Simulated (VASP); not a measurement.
# B17N15 (a cell with a defect) in VASP: notebook, part 2 of 2

VASP 6.6.1.

**3. Single point, HSE06**

Input file POSCAR:

```
B17N15
1.0
   -3.6241103844      3.6241103844     -3.6241103844
    3.6241103844      3.6241103844      3.6241103844
    3.6241103844     -3.6241103844     -3.6241103844
B N
17 15
Direct
   -0.0013542582      0.0030932789      0.0012238574
   -0.0019564704      0.2503896393      0.7482480239
    0.0022358258      0.5048945858      0.5030071472
    0.0028343696      0.7527923563      0.2506454744
    0.2504513340      0.0004219008      0.7454737583
    0.2344964587      0.2504587039      0.4907370056
    0.2459654140      0.4977009201      0.2485412040
    0.2531099076      0.7486017444      0.0012244171
    0.5005085434     -0.0155157892      0.4907231841
    0.5003836160      0.2503252675      0.2176607260
    0.5004108298      0.5003393097     -0.0045756429
    0.5004299283      0.7480237884      0.7482606621
    0.7477599167     -0.0040918607      0.2485293975
    0.7503816779      0.2503821007     -0.0045260879
    0.7664488595      0.5163841596      0.7567027205
    0.7548987333      0.7521597244      0.5030062988
    0.5004060498      0.2504012785      0.5360769771
   -0.0084969693     -0.0023977900      0.2451266621
   -0.0009556565      0.2503848127     -0.0001694099
    0.0093683428      0.5065315116      0.7540517115
    0.0017924287      0.7517603415      0.5012135456
    0.2520015170      0.0019937445      0.0041405398
    0.2484174879      0.2503807083      0.7528616344
    0.2442997650      0.5032199060      0.4979516168
    0.2476440180      0.7414603438      0.2451270282
    0.5004161016     -0.0015987030      0.7528527575
    0.5003959107      0.4987369878      0.2525759939
    0.5004131180      0.7490120085     -0.0001478830
    0.7532427924     -0.0057732103      0.4979158643
    0.7488252050      0.2503932389      0.2525801463
    0.7524139765      0.5023759633      0.0048287256
    0.7565501284      0.7593201050      0.7540658160
```

Input file INCAR.step1:

```
PREC = Accurate
ENCUT = 520
EDIFF = 1E-5
ISMEAR = -1
SIGMA = 0.01
LREAL = Auto
LASPH = T
NELM = 120
ALGO = Normal
ISIF = 2
LWAVE = T
LCHARG = F
GGA = PE
NBANDS = 85
GGA_COMPAT = F
```

Input file INCAR.step2:

```
PREC = Accurate
ENCUT = 520
EDIFF = 1E-6
ISMEAR = -1
SIGMA = 0.01
LREAL = Auto
LASPH = T
NELM = 120
ALGO = Normal
ISIF = 2
LWAVE = F
LCHARG = F
GGA = PE
LHFCALC = T
HFSCREEN = 0.2079
PRECFOCK = Fast
ISTART = 1
NBANDS = 85
GGA_COMPAT = F
```

Input file KPOINTS:

```
Automatic mesh
0
Gamma
  1 1 1
  0.25 0.25 0.25
```

Potentials or basis: VASP PAW PBE potentials, release 64 (B, N).

The run is started by

```bash
cat potpaw_PBE.64/B/POTCAR potpaw_PBE.64/N/POTCAR > POTCAR
cp INCAR.step1 INCAR
mpirun -np 1 vasp_std > vasp.out
cp INCAR.step2 INCAR
mpirun -np 1 vasp_std > vasp.out
```

OUTCAR:

```text
PREC = Accurate
   ENCUT = 520
   EDIFF = 1E-6
   ISMEAR = -1
   LREAL = Auto
   LASPH = T
   NELM = 120
   ISIF = 2
   GGA = PE
   LHFCALC = T
   HFSCREEN = 0.2079
   PRECFOCK = Fast
   ISTART = 1

 ion  position               nearest neighbor table
   1  0.999  0.003  0.001-  32 1.53  19 1.55  18 1.56  22 1.59
   2  0.998  0.250  0.748-  23 1.56  20 1.57  29 1.57  19 1.58
[... 349 lines left out ...]
  -------------------------------------------------------------------------------------
  Total        1.5455312      1.5292705      1.5314451      2.9936963     -3.0042478      3.0586759
  in kB       13.0054118     12.8685806     12.8868797     25.1915034    -25.2802921     25.7382965
  external PRESSURE =      12.9202907 kB  Pullay stress =       0.0000000 kB

 VOLUME and BASIS-vectors are now :
 -----------------------------------------------------------------------------
  energy-cutoff  :      520.00
  volume of cell :      190.40
      direct lattice vectors                 reciprocal lattice vectors
    -3.624110384  3.624110384 -3.624110384     0.000000000  0.137964893 -0.137964893
     3.624110384  3.624110384  3.624110384     0.137964893  0.137964893  0.000000000
     3.624110384 -3.624110384 -3.624110384     0.137964893  0.000000000 -0.137964893

 POSITION                                       TOTAL-FORCE (eV/Angst)
 -----------------------------------------------------------------------------------
     -3.60356      3.62598     -3.61243         0.015034     -0.008547      0.028726
      0.00215      1.81273     -5.42131        -0.004112      0.003963     -0.064829
      3.64464      0.01494     -0.00126         0.016794      0.020794     -0.005813
      3.62630      1.83011      1.80956        -0.004889     -0.065574      0.005382
      1.79554     -1.79249     -3.60781         0.010098     -0.008835     -0.009433
      1.83633     -0.02095     -1.72064         0.080931     -0.092925      0.108680
[... 24 lines left out ...]
     -0.88867      4.53000     -0.92367        -0.032924      0.051024      0.032299
      2.74286      2.76086     -2.72278        -0.008986      0.008660     -0.019879
 -----------------------------------------------------------------------------------
    total drift:                                0.003071     -0.002190     -0.004075

  FREE ENERGIE OF THE ION-ELECTRON SYSTEM (eV)
  ---------------------------------------------------
  free  energy   TOTEN  =      -314.2125501790 eV

  energy  without entropy=     -314.2125501790  energy(sigma->0) =     -314.21255018
```

OSZICAR.step1:

```text
N       E                     dE             d eps       ncg     rms          rms(c)
DAV:   1     0.526326369329E+03    0.52633E+03   -0.67172E+04   170   0.145E+03
DAV:   2    -0.248477312172E+03   -0.77480E+03   -0.74267E+03   215   0.329E+02
DAV:   3    -0.284979407527E+03   -0.36502E+02   -0.36185E+02   204   0.718E+01
DAV:   4    -0.285420998423E+03   -0.44159E+00   -0.44079E+00   204   0.807E+00
DAV:   5    -0.285428593638E+03   -0.75952E-02   -0.75906E-02   204   0.961E-01    0.268E+01
DAV:   6    -0.270929489451E+03    0.14499E+02   -0.39433E+01   204   0.195E+01    0.130E+01
DAV:   7    -0.269392952350E+03    0.15365E+01   -0.30460E+00   196   0.653E+00    0.748E+00
DAV:   8    -0.269150310167E+03    0.24264E+00   -0.72617E-01   204   0.301E+00    0.113E+00
DAV:   9    -0.269149681998E+03    0.62817E-03   -0.39349E-02   204   0.794E-01    0.458E-01
DAV:  10    -0.269151667097E+03   -0.19851E-02   -0.65739E-03   196   0.289E-01    0.128E-01
DAV:  11    -0.269151724403E+03   -0.57306E-04   -0.10837E-03   204   0.120E-01    0.409E-02
DAV:  12    -0.269151776282E+03   -0.51879E-04   -0.12708E-04   204   0.482E-02    0.205E-02
DAV:  13    -0.269151784794E+03   -0.85111E-05   -0.97884E-06   124   0.138E-02
   1 F= -.26915178E+03 E0= -.26915178E+03  d E =-.416839E-11
```

It took 5.4 min on 1 thread of Intel Xeon 8259CL, shared host; peak memory 0.44 GiB.

What came out:

| Item | Value |
| --- | --- |
| Free energy | -314.2126 eV |
| Pressure | 1.3 GPa |
| Largest force | 0.669 eV/Å |
| Band gap on the k mesh | 2.38 eV |

Forces in eV/Å, atoms in the order of the input:
```
B    0.015 -0.009  0.029
B   -0.004  0.004 -0.065
B    0.017  0.021 -0.006
B   -0.005 -0.066  0.005
B    0.010 -0.009 -0.009
B    0.081 -0.093  0.109
B    0.007 -0.017  0.030
B   -0.027 -0.006 -0.015
B   -0.111 -0.095 -0.079
B   -0.382  0.392  0.384
B    0.011 -0.011 -0.013
B    0.063  0.004  0.003
B   -0.025 -0.018 -0.005
B    0.009 -0.006 -0.007
B    0.082  0.098 -0.075
B    0.006  0.024 -0.016
B    0.200 -0.189 -0.207
N    0.019  0.012  0.004
N    0.013 -0.010 -0.006
N    0.018  0.004  0.008
N    0.009 -0.003 -0.009
N    0.083  0.027 -0.092
N   -0.037  0.041  0.053
N   -0.013 -0.017  0.006
N   -0.002  0.011 -0.020
N   -0.052  0.040  0.035
N   -0.031 -0.080 -0.087
N    0.003 -0.006 -0.010
N    0.000 -0.015  0.013
N    0.084 -0.088  0.032
N   -0.033  0.051  0.032
N   -0.009  0.009 -0.020
```

Caveat: the k points lie up to 1.23 Å⁻¹ apart; the PAW data sets were made with another functional, which shifts forces and pressure a little.

**4. Single point, PBE**

Input file INCAR:

```
SYSTEM = B17N15
PREC = Accurate ; ENCUT = 520
EDIFF = 1E-6 ; ISMEAR = -1
SIGMA = 0.01 ; LREAL = Auto
LASPH = .TRUE. ; NELM = 120
ALGO = Normal ; ISIF = 2
LWAVE = .FALSE. ; LCHARG = .FALSE.
GGA = PE ; NBANDS = 85
GGA_COMPAT = .FALSE.
```

Input file KPOINTS:

```
Automatic mesh
0
Gamma
  2 2 2
  0.5 0.5 0.5
```

POSCAR is that of step 3.

The run is started by

```bash
cat potpaw_PBE.64/B/POTCAR potpaw_PBE.64/N/POTCAR > POTCAR
mpirun -np 1 vasp_std > vasp.out
```

Run time: 4.1 min. Hardware: 1 thread of Intel Xeon 8259CL, shared host; peak memory 0.34 GiB.

Results (log left out):

| Item | Value |
| --- | --- |
| Free energy | -269.9495 eV |
| Pressure | 10.0 GPa |
| Largest force | 0.178 eV/Å |
| Band gap on the k mesh | 0.90 eV |

Forces on the atoms (eV/Å):
```
B    0.042  0.044  0.037
B    0.093 -0.094 -0.055
B    0.044  0.029  0.046
B    0.093 -0.055 -0.092
B    0.043 -0.083 -0.042
B    0.017 -0.029  0.105
B   -0.045 -0.044  0.038
B   -0.036  0.046 -0.042
B   -0.107 -0.031 -0.016
B   -0.081  0.091  0.083
B    0.085 -0.044 -0.046
B    0.054 -0.094 -0.094
B   -0.034 -0.045  0.047
B    0.042 -0.039 -0.081
B    0.019  0.095 -0.012
B   -0.046  0.032 -0.043
B    0.031 -0.021 -0.038
N    0.025  0.054 -0.059
N   -0.024  0.027  0.039
N    0.025 -0.058  0.050
N   -0.028  0.041  0.028
N    0.039  0.031 -0.047
N   -0.124  0.128 -0.013
N   -0.055 -0.023 -0.056
N    0.060  0.053 -0.026
N    0.014  0.126  0.122
N   -0.034 -0.036 -0.042
N   -0.041  0.031  0.027
N    0.062 -0.022  0.055
N    0.039 -0.043  0.035
N   -0.119 -0.014  0.119
N   -0.051 -0.054 -0.026
```

Stress tensor (GPa, compression positive):
```
 9.96  2.57  2.58
 2.57  9.95 -2.58
 2.58 -2.58  9.95
```

Levels at points of the mesh, in eV from the valence-band top:
```
           k point  band 61  band 62  band 63  band 64  band 65  band 66
(0.25, 0.25, 0.25)    -2.06     0.00     0.00     1.14     5.82     6.38
```

Caveat: the k points lie up to 0.61 Å⁻¹ apart.
